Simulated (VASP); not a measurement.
# Hf3H4 (Pmmm) in VASP: single point with PBE

Aim: the single point of Hf3H4 with PBE.

All numbers are computed with VASP 6.6.1; they aren't measurements. Logs are shortened: lines on timing, memory, paths and dates and some standing lists are left out, and cuts for length are marked.

### 1 The cell of the first run

It takes space group Pmmm (No. 47, orthorhombic). Conventional cell: a = 2.896 Å, b = 5.629 Å, c = 5.855 Å, α = 90.00°, β = 90.00°, γ = 90.00°. Within 2.6 Å of Hf (site symmetry mm2) lie 2 H at 1.97 Å. Hf (site symmetry mmm) has 8 H at 2.05 Å within 2.7 Å. H (site symmetry m) has 2 H at 1.73 to 2.34 Å and 3 Hf at 1.97 to 2.05 Å within 2.4 Å.

The cell was generated, and may not be a known phase.

### 2 Single point, PBE

File INCAR:

```
PREC = Accurate
ENCUT = 500
EDIFF = 1E-6
ISMEAR = 0
SIGMA = 0.2
LREAL = F
LASPH = T
NELM = 120
ALGO = Normal
ISIF = 2
LWAVE = F
LCHARG = F
GGA = PE
NBANDS = 26
GGA_COMPAT = F
```

File KPOINTS:

```
regular mesh
0
Gamma
  5 4 3
```

File POSCAR:

```
Hf3H4
1.0
    2.8958482244      0.0000000000      0.0000000000
    0.0000000000      5.6293310874      0.0000000000
    0.0000000000      0.0000000000      5.8553683789
Hf H
3 4
Direct
    0.5000000000      0.5000000000      0.2464839371
    0.5000000000      0.5000000000      0.7535160629
    0.0000000000      0.0000000000      0.0000000000
    0.5000000000      0.1540410257      0.1999559463
    0.5000000000      0.8459589743      0.8000440537
    0.5000000000      0.1540410257      0.8000440537
    0.5000000000      0.8459589743      0.1999559463
```

Potentials or basis: VASP PAW PBE potentials, release 64 (Hf_pv, H).

On the command line:

```sh
cat potpaw_PBE.64/Hf_pv/POTCAR potpaw_PBE.64/H/POTCAR > POTCAR
mpirun -np 1 vasp_std > vasp.out
```

OUTCAR:

```text
PREC = Accurate
   ENCUT = 500
   EDIFF = 1E-6
   ISMEAR = 0
   LREAL = F
   LASPH = T
   NELM = 120
   ISIF = 2
   GGA = PE

 ion  position               nearest neighbor table
   1  0.500  0.500  0.246-   4 1.97   7 1.97   2 2.89   2 2.97   3 3.48   3 3.48   3 3.48   3 3.48

   2  0.500  0.500  0.754-   5 1.97   6 1.97   1 2.89   1 2.97   3 3.48   3 3.48   3 3.48   3 3.48

   3  0.000  0.000  0.000-   4 2.05   5 2.05   6 2.05   7 2.05   4 2.05   5 2.05   6 2.05   7 2.05
                             1 3.48   2 3.48   1 3.48   2 3.48   1 3.48   2 3.48   1 3.48   2 3.48
   4  0.500  0.154  0.200-   1 1.97   3 2.05   3 2.05
   5  0.500  0.846  0.800-   2 1.97   3 2.05   3 2.05
   6  0.500  0.154  0.800-   2 1.97   3 2.05   3 2.05
   7  0.500  0.846  0.200-   1 1.97   3 2.05   3 2.05

  LATTYP: Found a simple orthorhombic cell.
 ALAT       =     2.8958482244
 B/A-ratio  =     1.9439316743
 C/A-ratio  =     2.0219873160

  Lattice vectors:

 A1 = (   2.8958482244,   0.0000000000,   0.0000000000)
 A2 = (   0.0000000000,   5.6293310874,   0.0000000000)
 A3 = (   0.0000000000,   0.0000000000,   5.8553683789)

Analysis of symmetry for initial positions (statically):
=====================================================================
 Subroutine PRICEL returns:
 Original cell was already a primitive cell.

 Routine SETGRP: Setting up the symmetry group for a
 simple orthorhombic supercell.

 Subroutine GETGRP returns: Found  8 space group operations
 (whereof  8 operations were pure point group operations)
 out of a pool of  8 trial point group operations.

The static configuration has the point symmetry D_2h.

Analysis of symmetry for dynamics (positions and initial velocities):
=====================================================================
 Subroutine PRICEL returns:
 Original cell was already a primitive cell.

 Routine SETGRP: Setting up the symmetry group for a
 simple orthorhombic supercell.

 Subroutine GETGRP returns: Found  8 space group operations
 (whereof  8 operations were pure point group operations)
 out of a pool of  8 trial point group operations.

The dynamic configuration has the point symmetry D_2h.

 Subroutine INISYM returns: Found  8 space group operations
 (whereof  8 operations are pure point group operations),
 and found     1 'primitive' translations

----------------------------------------------------------------------------------------

                                     Primitive cell

  volume of cell :      95.4524

  direct lattice vectors                    reciprocal lattice vectors
     2.895848224  0.000000000  0.000000000     0.345321965  0.000000000  0.000000000
     0.000000000  5.629331087  0.000000000     0.000000000  0.177640999  0.000000000
     0.000000000  0.000000000  5.855368379     0.000000000  0.000000000  0.170783448

  length of vectors
     2.895848224  5.629331087  5.855368379     0.345321965  0.177640999  0.170783448

  position of ions in fractional coordinates (direct lattice)
     0.500000000  0.500000000  0.246483937
     0.500000000  0.500000000  0.753516063
     0.000000000  0.000000000  0.000000000
     0.500000000  0.154041026  0.199955946
     0.500000000  0.845958974  0.800044054
     0.500000000  0.154041026  0.800044054
     0.500000000  0.845958974  0.199955946

  ion indices of the primitive-cell ions
   primitive index   ion index
                 1           1
                 2           2
                 3           3
                 4           4
                 5           5
                 6           6
                 7           7

----------------------------------------------------------------------------------------

 KPOINTS: regular mesh

Automatic generation of k-mesh.
 Grid dimensions read from file:
 generate k-points for:    5    4    3

 Generating k-lattice:

  Cartesian coordinates                     Fractional coordinates (reciprocal lattice)
     0.069064393  0.000000000  0.000000000     0.200000000  0.000000000  0.000000000
     0.000000000  0.044410250  0.000000000     0.000000000  0.250000000  0.000000000
     0.000000000  0.000000000  0.056927816     0.000000000  0.000000000  0.333333333

  Length of vectors
     0.069064393  0.044410250  0.056927816

  Shift w.r.t. Gamma in fractional coordinates (k-lattice)
     0.000000000  0.000000000  0.000000000

 Subroutine IBZKPT returns following result:
 ===========================================

 Found     18 irreducible k-points:

 Following reciprocal coordinates:
            Coordinates               Weight
  0.000000  0.000000  0.000000      1.000000
  0.200000  0.000000  0.000000      2.000000
  0.400000  0.000000  0.000000      2.000000
  0.000000  0.250000  0.000000      2.000000
  0.200000  0.250000  0.000000      4.000000
  0.400000  0.250000  0.000000      4.000000
[... 10 lines left out ...]
  0.200000  0.500000  0.333333      4.000000
  0.400000  0.500000  0.333333      4.000000
   k-points           NKPTS =     18   k-points in BZ     NKDIM =     18   number of bands    NBANDS=     26
   number of dos      NEDOS =    301   number of ions     NIONS =      7
   total plane-waves  NPLWV =  48384
   dimension x,y,z NGX =    24 NGY =   42 NGZ =   48
   dimension x,y,z NGXF=    48 NGYF=   84 NGZF=   96
   ions per type =               3   4
   NGX,Y,Z   is equivalent  to a cutoff of  13.78, 12.40, 13.63 a.u.
   NGXF,Y,Z  is equivalent  to a cutoff of  27.56, 24.81, 27.26 a.u.
 SYSTEM =  unknown system
   PREC   = accura    normal or accurate (medium, high low for compatibility)
   ISTART =      0    job   : 0-new  1-cont  2-samecut
   ICHARG =      2    charge: 1-file 2-atom 10-const
   ISPIN  =      1    spin polarized calculation?
   LNONCOLLINEAR =      F non collinear calculations
   LSORBIT =      F    spin-orbit coupling
   LASPH  =      T    aspherical Exc in radial PAW
   ENCUT  =  500.0 eV  36.75 Ry    6.06 a.u.   5.28 10.26 10.68*2*pi/ulx,y,z
   NELM   =    120;   NELMIN=  2; NELMDL= -5     # of ELM steps
   EDIFF  = 0.1E-05   stopping-criterion for ELM
   LREAL  =      F    real-space projection
   EDIFFG = 0.1E-04   stopping-criterion for IOM
   NSW    =      0    number of steps for IOM
   IBRION =     -1    ionic relax: 0-MD 1-quasi-New 2-CG
   NFREE  =      0    steps in history (QN), initial steepest desc. (CG)
   ISIF   =      2    stress and relaxation
   ISYM   =      2    0-nonsym 1-usesym 2-fastsym
   POTIM  = 0.5000    time-step for ionic-motion
   TEBEG  =    0.0;   TEEND  =   0.0 temperature during run
   PSTRESS=    0.0 pullay stress
   NELECT =      34.0000    total number of electrons
   NUPDOWN=      -1.0000    fix difference up-down
   EMIN   =  10.00;   EMAX   =-10.00  energy-range for DOS
   EFERMI =   0.00;   METHOD = LEGACY
   ISMEAR =     0;   SIGMA  =   0.20  broadening in eV -4-tet -1-fermi 0-gaus
   EFERMI_NEDOS =   21; number of points for ismear=-14 and -15
   IALGO  =     38    algorithm
   IMIX   =      4    mixing-type and parameters
     AMIX     =   0.40;   BMIX     =  1.00
     AMIX_MAG =   1.60;   BMIX_MAG =  1.00
  volume/ion in A,a.u.               =      13.64        92.02
  Fermi-wavevector in a.u.,A,eV,Ry     =   1.160483  2.192995 18.323256  1.346721
  Thomas-Fermi vector in A             =   2.297065
   LORBIT       =      0    0 simple, 1 ext, 2 COOP (PROOUT), +10 PAW based schemes
   GGA     = PE    functional components
   LHFCALC =     F    Hartree Fock is set to
   AEXX    =    0.0000 exact exchange contribution
   IVDW    =     0    specifies the selected vdW correction
   LEPSILON=     F    determine dielectric tensor
   LRPA    =     F    only Hartree local field effects (RPA)
 non-spin polarized calculation
 Gauss-broadening in eV      SIGMA  =   0.20
  energy-cutoff  :      500.00
  volume of cell :       95.45
 maximum number of plane-waves:      2435
 NGX is ok and might be reduce to    24

 number of electron      34.0000000 magnetization

 Free energy of the ion-electron system (eV)
  ---------------------------------------------------
  ext. energy  EPLUGINS =         0.00000000
  ---------------------------------------------------
  free energy    TOTEN  =       -42.69777184 eV

  energy without entropy =      -42.64040107  energy(sigma->0) =      -42.66908646

 E-fermi :   2.8928     XC(G=0):  -9.9510

 val. band max:        2.8817401551   @ k =   0.4000   0.2500   0.0000
 cond. band min:       2.9571957556   @ k =   0.0000   0.0000   0.3333
 fundamental gap:      0.0754556005
 Fermi energy:         2.8927942336

 k-point     1 :       0.0000    0.0000    0.0000
  band No.  band energies     occupation
      1     -28.1270      2.00000
      2     -28.1200      2.00000
      3     -28.0401      2.00000
      4     -27.6652      2.00000
      5     -27.6617      2.00000
      6     -27.4034      2.00000
[... 18 lines left out ...]
     25       7.8455      0.00000
     26       7.8938      0.00000

 k-point     2 :       0.2000    0.0000    0.0000
  band No.  band energies     occupation
      1     -28.0796      2.00000
      2     -28.0775      2.00000
      3     -27.9695      2.00000
      4     -27.7722      2.00000
      5     -27.6499      2.00000
      6     -27.6293      2.00000
[... 18 lines left out ...]
     25       7.4641      0.00000
     26       7.8901      0.00000

 k-point     3 :       0.4000    0.0000    0.0000
  band No.  band energies     occupation
      1     -28.3425      2.00000
      2     -28.0401      2.00000
      3     -28.0137      2.00000
      4     -27.9978      2.00000
      5     -27.9052      2.00000
      6     -27.8344      2.00000
[... 398 lines left out ...]
 k-point    17 :       0.2000    0.5000    0.3333
  band No.  band energies     occupation
      1     -28.0944      2.00000
      2     -27.9588      2.00000
      3     -27.8202      2.00000
      4     -27.8193      2.00000
      5     -27.6634      2.00000
      6     -27.6311      2.00000
[... 18 lines left out ...]
     25       6.9848      0.00000
     26       7.1837      0.00000

 k-point    18 :       0.4000    0.5000    0.3333
  band No.  band energies     occupation
      1     -28.3527      2.00000
      2     -28.0404      2.00000
      3     -27.9963      2.00000
      4     -27.9588      2.00000
      5     -27.8232      2.00000
      6     -27.7719      2.00000
[... 18 lines left out ...]
     25       7.2001      0.00000
     26       7.3579      0.00000

------------------------ aborting loop because EDIFF is reached ----------------------------------------

  FORCE on cell =-STRESS in cart. coord.  units (eV):
  Direction    XX          YY          ZZ          XY          YZ          ZX
  --------------------------------------------------------------------------------------
  -------------------------------------------------------------------------------------
  Total       -0.2602514      0.0528602     -0.4046612      0.0000000      0.0000000      0.0000000
  in kB       -4.3683442      0.8872634     -6.7922763      0.0000000      0.0000000      0.0000000
  external PRESSURE =      -3.4244524 kB  Pullay stress =       0.0000000 kB

 VOLUME and BASIS-vectors are now :
 -----------------------------------------------------------------------------
  energy-cutoff  :      500.00
  volume of cell :       95.45
      direct lattice vectors                 reciprocal lattice vectors
     2.895848224  0.000000000  0.000000000     0.345321965  0.000000000  0.000000000
     0.000000000  5.629331087  0.000000000     0.000000000  0.177640999  0.000000000
     0.000000000  0.000000000  5.855368379     0.000000000  0.000000000  0.170783448

 POSITION                                       TOTAL-FORCE (eV/Angst)
 -----------------------------------------------------------------------------------
      1.44792      2.81467      1.44325        -0.000000      0.000000     -0.009382
      1.44792      2.81467      4.41211        -0.000000      0.000000      0.009382
      0.00000      0.00000      0.00000        -0.000000      0.000000      0.000000
      1.44792      0.86715      1.17082        -0.000000      0.008851     -0.022123
      1.44792      4.76218      4.68455         0.000000     -0.008851      0.022123
      1.44792      0.86715      4.68455         0.000000      0.008851      0.022123
      1.44792      4.76218      1.17082         0.000000     -0.008851     -0.022123
 -----------------------------------------------------------------------------------
    total drift:                                0.000000     -0.000000     -0.000000

  FREE ENERGIE OF THE ION-ELECTRON SYSTEM (eV)
  ---------------------------------------------------
  free  energy   TOTEN  =       -42.6977718430 eV

  energy  without entropy=      -42.6404010690  energy(sigma->0) =      -42.66908646
```

Run time: 58 s. Hardware: 1 thread of Intel Xeon (Emerald Rapids), shared host; peak memory 0.22 GiB.

Results:

- Free energy: -42.6978 eV
- Pressure: -0.3 GPa
- Largest force: 0.024 eV/Å
- Band gap on the k mesh: zero (bands 17 and 18 overlap by 1.46 eV)

Forces in eV/Å, atoms in the order of the input:
```
Hf   0.000  0.000 -0.009
Hf   0.000  0.000  0.009
Hf   0.000  0.000  0.000
H    0.000  0.009 -0.022
H    0.000 -0.009  0.022
H    0.000  0.009  0.022
H    0.000 -0.009 -0.022
```

Stress tensor (GPa, compression positive):
```
-0.44  0.00  0.00
 0.00  0.09  0.00
 0.00  0.00 -0.68
```

Levels at points of the mesh, in eV from the Fermi level:
```csv
k point,band 15,band 16,band 17,band 18,band 19,band 20
"(0.00, 0.00, 0.00)",-1.58,-1.37,-0.95,-0.64,-0.24,2.62
"(0.00, 0.50, 0.00)",-2.13,-1.19,-1.16,-0.99,1.03,2.11
```

Caveat: the k points lie up to 0.43 Å⁻¹ apart, too coarse for converged energies and pressures of a metal; spin-orbit coupling is left out, which moves the levels of the heavy elements.

The gap in the log of VASP goes by the Fermi energy; the results here count the filled bands.